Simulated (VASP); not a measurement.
Write the native input for VASP 6.6.1 that does the following.

| Quantity | Value |
| --- | --- |
| Task | single point |
| Functional | PBE |
| Potentials or basis | VASP PAW PBE potentials, release 64 (Sr_sv, Zr_sv, O) |
| Cutoff | 600 eV |
| k mesh | 4 × 4 × 4 |
| Occupations | gaussian, width 0.1 eV |
| Spin | no spin polarisation |
| Dipole correction | no |
| Further INCAR settings | ALGO = Normal; EDIFF = 1e-06; NBANDS = 25 |

The structure of SrZrO2 lies in POSCAR:

```
SrZrO2
1.0
    4.1077094389      0.0000000000      0.0000000000
    0.0000000000      4.1077094389      0.0000000000
    0.0000000000      0.0000000000      4.2619042968
Sr Zr O
1 1 2
Direct
    0.5000000000      0.5000000000      0.5000000000
    0.0000000000      0.0000000000      0.0000000000
    0.5000000000      0.0000000000      0.9376884030
    0.0000000000      0.5000000000      0.0623115970
```

The cell was generated, and may not be a known phase.

These files were run (other wordings do the same):

INCAR

```
ALGO     = Normal         # electronic algorithm
EDIFF    = 1E-6           # SCF threshold, eV
ENCUT    = 600            # plane-wave cutoff, eV
GGA      = PE             # functional
GGA_COMPAT= False        
ISIF     = 2              # what is computed and relaxed
ISMEAR   = 0              # smearing method
LASPH    = True           # aspherical terms in the spheres
LCHARG   = False          # write CHGCAR
LREAL    = False          # projectors in reciprocal space
LWAVE    = False          # write WAVECAR
NBANDS   = 25             # bands
NELM     = 120            # most SCF steps
PREC     = Accurate       # precision mode
SIGMA    = 0.1            # smearing width, eV
```

KPOINTS

```
k-points
0
Gamma
  4 4 4
```

Potentials or basis: VASP PAW PBE potentials, release 64 (Sr_sv, Zr_sv, O).

Run with:

```bash
$ cat potpaw_PBE.64/Sr_sv/POTCAR potpaw_PBE.64/Zr_sv/POTCAR potpaw_PBE.64/O/POTCAR > POTCAR
$ mpirun -np 1 vasp_std > vasp.out
```

It gave:

The pressure is 0.0 GPa, the largest force is 0.190 eV/Å and the band gap on the k mesh is zero (bands 17 and 18 overlap by 0.03 eV).

Caveat: the k points lie up to 0.38 Å⁻¹ apart.

It took 36 s on 1 thread of Intel Xeon 8481C, on a shared host, peak memory 0.23 GiB.
